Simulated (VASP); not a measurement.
# ZnCO in VASP: relaxation of the atoms with PBE+D3(BJ)

Aim: the relaxation of the atoms of ZnCO with PBE+D3(BJ).

All numbers are computed with VASP 6.6.1; they aren't measurements. Logs are shortened: lines on timing, memory, paths and dates and some standing lists are left out, and cuts for length are marked.

## 1. The cell of the first run

The cell holds a slab with vacuum, 3 atoms: a = 3.272 Å, b = 3.272 Å, c = 15.500 Å, α = 90.00°, β = 90.00°, γ = 120.00°.

## 2. Relaxation of the atoms, PBE+D3(BJ), collinear spin

Contents of INCAR:

```
SYSTEM = ZnCO
PREC = Accurate
ENCUT = 520
EDIFF = 1E-7
ISMEAR = 0
SIGMA = 0.05
LREAL = .FALSE.
LASPH = .TRUE.
NELM = 200
ALGO = Normal
ISIF = 2
LWAVE = .FALSE.
LCHARG = .FALSE.
ISPIN = 2
MAGMOM = 0 0 2
LORBIT = 11
LDIPOL = .TRUE.
IDIPOL = 3
DIPOL = 0.5 0.5 0.273
GGA = PE
IVDW = 12
IBRION = 2
NSW = 36
EDIFFG = -0.025
GGA_COMPAT = .FALSE.
NELMIN = 4
NELMDL = -8
```

Contents of KPOINTS:

```
regular mesh
0
G
  9 9 1
  0 0 0
```

Contents of POSCAR:

```
ZnCO
1.0
    3.2718507615      0.0000000000      0.0000000000
   -1.6359253808      2.8335058768      0.0000000000
    0.0000000000      0.0000000000     15.5000000000
Zn O C
1 1 1
Selective dynamics
Direct
    0.3333333333      0.6666666667      0.2580645161  F F F
    0.6666666667      0.3333333333      0.2580645161  F F F
    1.0000000000      1.0000000000      0.3039278902  F F T
```

Potentials or basis: VASP PAW PBE potentials, release 64 (Zn, O, C).

Run with:

```
cat potpaw_PBE.64/Zn/POTCAR potpaw_PBE.64/O/POTCAR potpaw_PBE.64/C/POTCAR > POTCAR
mpirun -np 1 vasp_std > vasp.out
```

OUTCAR:

```text
SYSTEM = ZnCO
   PREC = Accurate
   ENCUT = 520
   EDIFF = 1E-7
   ISMEAR = 0
   LREAL = .FALSE.
   LASPH = .TRUE.
   NELM = 200
   ISIF = 2
   ISPIN = 2
   LORBIT = 11
   GGA = PE
   IVDW = 12
   IBRION = 2
   NSW = 36
   EDIFFG = -0.025
   NELMIN = 4
   NELMDL = -8
 IVDW          = 12

 ion  position               nearest neighbor table
   1  0.333  0.667  0.258-   2 1.89   2 1.89   2 1.89   3 2.02   3 2.02   3 2.02
   2  0.667  0.333  0.258-   1 1.89   1 1.89   1 1.89   3 2.02   3 2.02   3 2.02
   3  0.000  0.000  0.304-   1 2.02   2 2.02   1 2.02   2 2.02   2 2.02   1 2.02

  LATTYP: Found a hexagonal cell.
 ALAT       =     3.2718507615
 C/A-ratio  =     4.7373798898

  Lattice vectors:

 A1 = (   3.2718507615,   0.0000000000,   0.0000000000)
 A2 = (  -1.6359253808,   2.8335058768,   0.0000000000)
 A3 = (   0.0000000000,   0.0000000000,  15.5000000000)

Analysis of symmetry for initial positions (statically):
=====================================================================
 Subroutine PRICEL returns:
 Original cell was already a primitive cell.

 Routine SETGRP: Setting up the symmetry group for a
 hexagonal supercell.

 Subroutine GETGRP returns: Found  6 space group operations
 (whereof  6 operations were pure point group operations)
 out of a pool of 24 trial point group operations.

The static configuration has the point symmetry C_3v.

Analysis of symmetry for dynamics (positions and initial velocities):
=====================================================================
 Subroutine PRICEL returns:
 Original cell was already a primitive cell.

 Routine SETGRP: Setting up the symmetry group for a
 hexagonal supercell.

 Subroutine GETGRP returns: Found  6 space group operations
 (whereof  6 operations were pure point group operations)
 out of a pool of 24 trial point group operations.

The dynamic configuration has the point symmetry C_3v.

Analysis of constrained symmetry for selective dynamics:
=====================================================================
 Subroutine PRICEL returns:
 Original cell was already a primitive cell.

 Routine SETGRP: Setting up the symmetry group for a
 hexagonal supercell.

 Subroutine GETGRP returns: Found  6 space group operations
 (whereof  6 operations were pure point group operations)
 out of a pool of 24 trial point group operations.

The constrained configuration has the point symmetry C_3v.

Analysis of structural, dynamic, and magnetic symmetry:
=====================================================================
 Subroutine PRICEL returns:
 Original cell was already a primitive cell.

 Routine SETGRP: Setting up the symmetry group for a
 hexagonal supercell.

 Subroutine GETGRP returns: Found  6 space group operations
 (whereof  6 operations were pure point group operations)
 out of a pool of 24 trial point group operations.

The overall configuration has the point symmetry C_3v.

 Subroutine INISYM returns: Found  6 space group operations
 (whereof  6 operations are pure point group operations),
 and found     1 'primitive' translations

----------------------------------------------------------------------------------------

                                     Primitive cell

  volume of cell :     143.6975

  direct lattice vectors                    reciprocal lattice vectors
     3.271850762  0.000000000  0.000000000     0.305637412  0.176459842  0.000000000
    -1.635925381  2.833505877  0.000000000     0.000000000  0.352919684  0.000000000
     0.000000000  0.000000000 15.500000000     0.000000000  0.000000000  0.064516129

  length of vectors
     3.271850762  3.271850761 15.500000000     0.352919684  0.352919684  0.064516129

  position of ions in fractional coordinates (direct lattice)
     0.333333333  0.666666667  0.258064516
     0.666666667  0.333333333  0.258064516
     0.000000000  0.000000000  0.303927890

  ion indices of the primitive-cell ions
   primitive index   ion index
                 1           1
                 2           2
                 3           3
[... 31 lines left out ...]
  0.222222 -0.000000  0.000000      6.000000
  0.333333  0.000000  0.000000      6.000000
  0.444444 -0.000000  0.000000      6.000000
  0.111111  0.111111  0.000000      6.000000
  0.222222  0.111111  0.000000     12.000000
  0.333333  0.111111  0.000000     12.000000
  0.444444  0.111111  0.000000      6.000000
  0.222222  0.222222  0.000000      6.000000
  0.333333  0.222222  0.000000     12.000000
  0.333333  0.333333  0.000000      2.000000
   k-points           NKPTS =     12   k-points in BZ     NKDIM =     12   number of bands    NBANDS=     16
   number of dos      NEDOS =    301   number of ions     NIONS =      3
   total plane-waves  NPLWV =  69120
   dimension x,y,z NGX =    24 NGY =   24 NGZ =  120
   dimension x,y,z NGXF=    48 NGYF=   48 NGZF=  240
   ions per type =               1   1   1
   NGX,Y,Z   is equivalent  to a cutoff of  12.19, 12.19, 12.87 a.u.
   NGXF,Y,Z  is equivalent  to a cutoff of  24.39, 24.39, 25.74 a.u.
 SYSTEM =  ZnCO
   PREC   = accura    normal or accurate (medium, high low for compatibility)
   ISTART =      0    job   : 0-new  1-cont  2-samecut
   ICHARG =      2    charge: 1-file 2-atom 10-const
   ISPIN  =      2    spin polarized calculation?
   LNONCOLLINEAR =      F non collinear calculations
   LSORBIT =      F    spin-orbit coupling
   LASPH  =      T    aspherical Exc in radial PAW
   ENCUT  =  520.0 eV  38.22 Ry    6.18 a.u.   6.08  6.08 28.82*2*pi/ulx,y,z
   NELM   =    200;   NELMIN=  4; NELMDL= -8     # of ELM steps
   EDIFF  = 0.1E-06   stopping-criterion for ELM
   LREAL  =      F    real-space projection
   EDIFFG = -.3E-01   stopping-criterion for IOM
   NSW    =     36    number of steps for IOM
   IBRION =      2    ionic relax: 0-MD 1-quasi-New 2-CG
   NFREE  =      1    steps in history (QN), initial steepest desc. (CG)
   ISIF   =      2    stress and relaxation
   ISYM   =      2    0-nonsym 1-usesym 2-fastsym
   POTIM  = 0.5000    time-step for ionic-motion
   TEBEG  =    0.0;   TEEND  =   0.0 temperature during run
   PSTRESS=    0.0 pullay stress
   NELECT =      22.0000    total number of electrons
   NUPDOWN=      -1.0000    fix difference up-down
   EMIN   =  10.00;   EMAX   =-10.00  energy-range for DOS
   EFERMI =   0.00;   METHOD = LEGACY
   ISMEAR =     0;   SIGMA  =   0.05  broadening in eV -4-tet -1-fermi 0-gaus
   EFERMI_NEDOS =   21; number of points for ismear=-14 and -15
   IALGO  =     38    algorithm
   IMIX   =      4    mixing-type and parameters
     AMIX     =   0.40;   BMIX     =  1.00
     AMIX_MAG =   1.60;   BMIX_MAG =  1.00
  volume/ion in A,a.u.               =      47.90       323.24
  Fermi-wavevector in a.u.,A,eV,Ry     =   0.875789  1.655000 10.435746  0.767006
  Thomas-Fermi vector in A             =   1.995508
   LORBIT       =     11    0 simple, 1 ext, 2 COOP (PROOUT), +10 PAW based schemes
   GGA     = PE    functional components
   LHFCALC =     F    Hartree Fock is set to
   AEXX    =    0.0000 exact exchange contribution
   IVDW    =    12    specifies the selected vdW correction
   LEPSILON=     F    determine dielectric tensor
   LRPA    =     F    only Hartree local field effects (RPA)
 conjugate gradient relaxation of ions
 spin polarized calculation
 Gauss-broadening in eV      SIGMA  =   0.05
  energy-cutoff  :      520.00
  volume of cell :      143.70
 maximum number of plane-waves:      3906
   NGX = 13   NGY = 13   NGZ = 57

 dipolmoment           0.000000      0.000000     -0.000000 electrons x Angstroem

--------------------------------------- Ionic step        1  -------------------------------------------

 number of electron      22.0000004 magnetization       0.0336699

 Free energy of the ion-electron system (eV)
  ---------------------------------------------------
  ext. energy  EPLUGINS =         0.00000000
  ---------------------------------------------------
  free energy    TOTEN  =        -9.42784184 eV

  energy without entropy =       -9.42604074  energy(sigma->0) =       -9.42694129

------------------------ aborting loop because EDIFF is reached ----------------------------------------

 Edisp (eV)   -0.30673

 E8    (eV) :    -0.1156
[... 290 lines left out ...]
 number of electron      22.0000005 magnetization      -0.0000002

 number of electron      22.0000005 magnetization       0.0000001

 dipolmoment           0.000000      0.000000      0.098974 electrons x Angstroem

 Free energy of the ion-electron system (eV)
  ---------------------------------------------------
  ext. energy  EPLUGINS =         0.00000000
  ---------------------------------------------------
  free energy    TOTEN  =       -10.28478498 eV

  energy without entropy =      -10.28474892  energy(sigma->0) =      -10.28476695

 E-fermi :  -3.2732     XC(G=0):  -3.5995

 val. band max:       -3.3863284121   @ k =   0.1111   0.1111   0.0000
 cond. band min:      -3.1765143556   @ k =   0.3333   0.3333   0.0000
 fundamental gap:      0.2098140565
 Fermi energy:        -3.2732357741

 spin component 1

 k-point     1 :       0.0000    0.0000    0.0000
  band No.  band energies     occupation
      1     -22.1071      1.00000
      2     -12.9229      1.00000
      3     -10.6234      1.00000
      4     -10.6234      1.00000
      5      -9.1222      1.00000
      6      -9.1222      1.00000
[... 204 lines left out ...]
      2     -11.9069      1.00000
      3     -10.1453      1.00000
      4      -9.7348      1.00000
      5      -9.3515      1.00000
      6      -9.1425      1.00000
[... 8 lines left out ...]
     15       4.8392      0.00000
     16       4.9685      0.00000
 Fermi energy:        -3.2732357741

 spin component 2

 k-point     1 :       0.0000    0.0000    0.0000
  band No.  band energies     occupation
      1     -22.1071      1.00000
      2     -12.9229      1.00000
      3     -10.6234      1.00000
      4     -10.6234      1.00000
      5      -9.1222      1.00000
      6      -9.1222      1.00000
[... 207 lines left out ...]
      5      -9.3515      1.00000
      6      -9.1425      1.00000
[... 8 lines left out ...]
     15       4.8392      0.00000
     16       4.9685      0.00000

------------------------ aborting loop because EDIFF is reached ----------------------------------------

 vacuum level on the upper side and lower side of the slab       (xc-potential included)         0.929        -0.937

 Edisp (eV)   -0.35293

 E8    (eV) :    -0.1313

  FORCE on cell =-STRESS in cart. coord.  units (eV):
  Direction    XX          YY          ZZ          XY          YZ          ZX
  --------------------------------------------------------------------------------------
  -------------------------------------------------------------------------------------
  Total      -0.62412    -0.62412    -0.00194     0.00000     0.00000     0.00000
  in kB      -6.95868    -6.95868    -0.02161     0.00000     0.00000     0.00000
  external pressure =       -4.65 kB  Pullay stress =        0.00 kB
[... 18 lines left out ...]
  FREE ENERGIE OF THE ION-ELECTRON SYSTEM (eV)
  ---------------------------------------------------
  free  energy   TOTEN  =       -10.6377196614 eV

  energy  without entropy=      -10.6376836092  energy(sigma->0) =      -10.63770164

 reached required accuracy - stopping structural energy minimisation

 vacuum level on the upper side and lower side of the slab         2.786         0.911

 total charge

# of ion       s       p       d       tot
------------------------------------------
    1        0.498   0.507   9.872  10.877
    2        1.570   3.414   0.000   4.984
    3        1.071   0.889   0.000   1.960
--------------------------------------------------
tot          3.139   4.810   9.872  17.820

 magnetization (x)

# of ion       s       p       d       tot
------------------------------------------
    1       -0.000  -0.000  -0.000  -0.000
    2       -0.000   0.000   0.000  -0.000
    3       -0.000  -0.000   0.000  -0.000
--------------------------------------------------
tot         -0.000  -0.000  -0.000  -0.000
```

It took 9.2 min on 1 thread of Intel Xeon 8259CL, shared host; peak memory 0.34 GiB.

Results:

```
Free energy                                           : -10.6377 eV
Energy gained by relaxing                             : 301.1 meV/atom
Ionic steps                                           : 8
Band gap on the k mesh                                : 0.21 eV (least direct gap 0.48 eV)
Net moment                                            : 0.00 μB per cell
Valence electrons inside the program's atomic spheres : Zn 10.88; O 4.98; C 1.96
Dispersion energy per atom                            : -0.118 eV
```

The path:
```tsv
step	energy change (eV)	largest force on free atoms (eV/Å)	pressure (GPa)
1	0.0000	1.8093	8.98
2	-0.1443	1.5141	8.06
3	-0.4734	0.9845	5.07
4	-0.8436	0.5765	1.08
5	-0.7777	0.2119	-1.91
6	-0.8394	0.2161	-1.65
7	-0.8997	0.0636	-0.84
8	-0.9032	0.0141	-0.46
```

Final structure:
```cif
data_structure
_symmetry_space_group_name_H-M 'P 1'
_symmetry_Int_Tables_number 1
_cell_length_a 3.2719
_cell_length_b 3.2719
_cell_length_c 15.5000
_cell_angle_alpha 90.000
_cell_angle_beta 90.000
_cell_angle_gamma 120.000
_cell_volume 143.70
loop_
_atom_site_label
_atom_site_type_symbol
_atom_site_fract_x
_atom_site_fract_y
_atom_site_fract_z
_atom_site_occupancy
Zn1 Zn 0.33333 0.66667 0.25806 1
O1 O 0.66667 0.33333 0.25806 1
C1 C 0.00000 0.00000 0.37677 1
```

Levels at points of the mesh, in eV from the valence-band top:
Spin up:
```tsv
k point	band 9	band 10	band 11	band 12	band 13	band 14
(0.00, 0.00, 0.00)	-1.10	-1.10	-0.80	1.54	1.54	2.59
```
Spin down:
```tsv
k point	band 9	band 10	band 11	band 12	band 13	band 14
(0.00, 0.00, 0.00)	-1.10	-1.10	-0.80	1.54	1.54	2.59
```
